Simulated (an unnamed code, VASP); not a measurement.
InAs: VASP beside the unnamed code

File INCAR:

```
PREC = Accurate
ENCUT = 500
EDIFF = 1E-6
ISMEAR = 0
SIGMA = 0.01
LREAL = False
LASPH = True
NELM = 120
ALGO = Normal
ISIF = 2
LWAVE = False
LCHARG = False
GGA = PS
NBANDS = 16
GGA_COMPAT = False
```

The input KPOINTS:

```
regular mesh
0
Gamma
  10 10 10
```

The input POSCAR:

```
InAs
1.0
    0.0154563206      3.0586684703      3.0263203887
    3.0586684703      0.0154563206      3.0263203887
    3.0741247909      3.0741247909      0.0000000000
In As
1 1
Direct
    0.0008583147      0.0008583147     -0.0008583147
    0.2491416853      0.2491416853      0.2508583147
```

Input for the unnamed code:

```yaml
crystal:
  lattice:
    - [0.0154563206, 3.0586684703, 3.0263203887]
    - [3.0586684703, 0.0154563206, 3.0263203887]
    - [3.0741247909, 3.0741247909, 0.0]
  atoms:
    - { symbol: In, position: [0.0008583147, 0.0008583147, -0.0008583147] }
    - { symbol: As, position: [0.2491416853, 0.2491416853, 0.2508583147] }
basis:
  ecutwfc: 600.0
kpoints:
  mp_grid: { grid: [10, 10, 10] }
  band_path:
    path:
      - [0.0, 0.0, 0.0]
      - [0.0, 0.0, 0.0]
      - [0.0, 0.0, 0.0]
      - [0.0, 0.0, 0.0]
      - [0.0, 0.0, 0.0]
      - [0.0, 0.0, 0.0]
      - [0.0, 0.0, 0.0]
      - [0.0, 0.0, 0.0]
      - [0.0, 0.0, 0.0]
      - [0.0, 0.0, 0.0]
      - [0.0, 0.0, 0.0]
      - [0.0, 0.0, 0.0]
      - [0.0, 0.0, 0.0]
      - [0.0, 0.0, 0.0]
      - [0.0, 0.0, 0.0]
      - [0.0, 0.0, 0.0]
      - [0.0, 0.0, 0.0]
      - [0.0, 0.0, 0.0]
      - [0.0, 0.0, 0.0]
      - [0.0, 0.0, 0.0]
      - [0.0, 0.0, 0.0]
      - [0.0, 0.0, 0.0]
      - [0.0, 0.0, 0.0]
      - [0.0, 0.0, 0.0]
      - [0.0, 0.0, 0.0]
      - [0.0, 0.0, 0.0]
      - [0.3, 0.3, 0.0]
      - [0.3166666667, 0.3166666667, 0.0]
      - [0.3333333333, 0.3333333333, 0.0]
      - [0.35, 0.35, 0.0]
      - [0.3666666667, 0.3666666667, 0.0]
      - [0.3833333333, 0.3833333333, 0.0]
      - [0.4, 0.4, 0.0]
      - [0.4166666667, 0.4166666667, 0.0]
      - [0.4333333333, 0.4333333333, 0.0]
      - [0.45, 0.45, 0.0]
      - [0.4666666667, 0.4666666667, 0.0]
      - [0.4833333333, 0.4833333333, 0.0]
      - [0.5, 0.5, 0.0]
      - [0.0, 0.3, 0.3]
      - [0.0, 0.3166666667, 0.3166666667]
      - [0.0, 0.3333333333, 0.3333333333]
      - [0.0, 0.35, 0.35]
      - [0.0, 0.3666666667, 0.3666666667]
      - [0.0, 0.3833333333, 0.3833333333]
      - [0.0, 0.4, 0.4]
      - [0.0, 0.4166666667, 0.4166666667]
      - [0.0, 0.4333333333, 0.4333333333]
      - [0.0, 0.45, 0.45]
      - [0.0, 0.4666666667, 0.4666666667]
      - [0.0, 0.4833333333, 0.4833333333]
      - [0.0, 0.5, 0.5]
      - [0.5, 0.5, 0.5]
      - [0.5, 0.5, 0.5]
      - [0.5, 0.5, 0.5]
      - [0.5, 0.5, 0.5]
      - [0.5, 0.5, 0.5]
      - [0.5, 0.5, 0.5]
      - [0.5, 0.5, 0.5]
      - [0.5, 0.5, 0.5]
      - [0.5, 0.5, 0.5]
      - [0.5, 0.5, 0.5]
      - [0.5, 0.5, 0.5]
      - [0.5, 0.5, 0.5]
      - [0.5, 0.5, 0.5]
      - [0.0, 0.0, 0.5]
      - [0.0, 0.0, 0.5]
      - [0.0, 0.0, 0.5]
      - [0.0, 0.0, 0.5]
      - [0.0, 0.0, 0.5]
      - [0.0, 0.0, 0.5]
      - [0.0, 0.0, 0.5]
      - [0.0, 0.0, 0.5]
      - [0.0, 0.0, 0.5]
      - [0.0, 0.0, 0.5]
      - [0.0, 0.0, 0.5]
      - [0.0, 0.0, 0.5]
      - [0.0, 0.0, 0.5]
    npoints: 1
hamiltonian:
  xc: pbesol
scf:
  occupations: { method: gaussian, width: 0.01 }
  n_extra_bands: 5
output:
  eigenvalues: true
```

Alike in both runs: task single point; functional PBEsol; k mesh 10 × 10 × 10; occupations gaussian, width 0.01 eV; no spin polarisation.

|  | VASP | unnamed code |
| --- | --- | --- |
| version | VASP 6.6.1 | unnamed code |
| potentials or method | VASP PAW PBE potentials, release 64 (In_d, As) | scalar-relativistic, plane waves, PAW |
| plane-wave cutoff (eV) | 500 | 600 |
| valence electrons in the cell | 18 | 28 |

|  | VASP | unnamed code | unnamed code less VASP |
| --- | --- | --- | --- |
| gap on the k mesh at the Fermi level (eV) | 0.02 | 0.02 | 0.000 |
| least direct gap on the mesh (eV) | 0.02 | 0.02 | 0.000 |

VASP's potentials were made for PBE, not for PBEsol. VASP's potentials hold 18 valence electrons a cell and the unnamed code's 28, so a difference there can come from the potentials and not from the codes.

Run times:

- unnamed code: 5.4 s of wall time on 4 threads of an Intel Xeon Platinum 8488C (Sapphire Rapids), started by `dft run input.yaml --threads 4 --pin off --max-ram 8192MiB --backend cpu --events-out ev --progress --plain --runs-dir out`.

Each run was timed once on a shared host, so it is rough. A time includes anything else that the run computed. The unnamed code was a development build. These times show the scale of the cost.
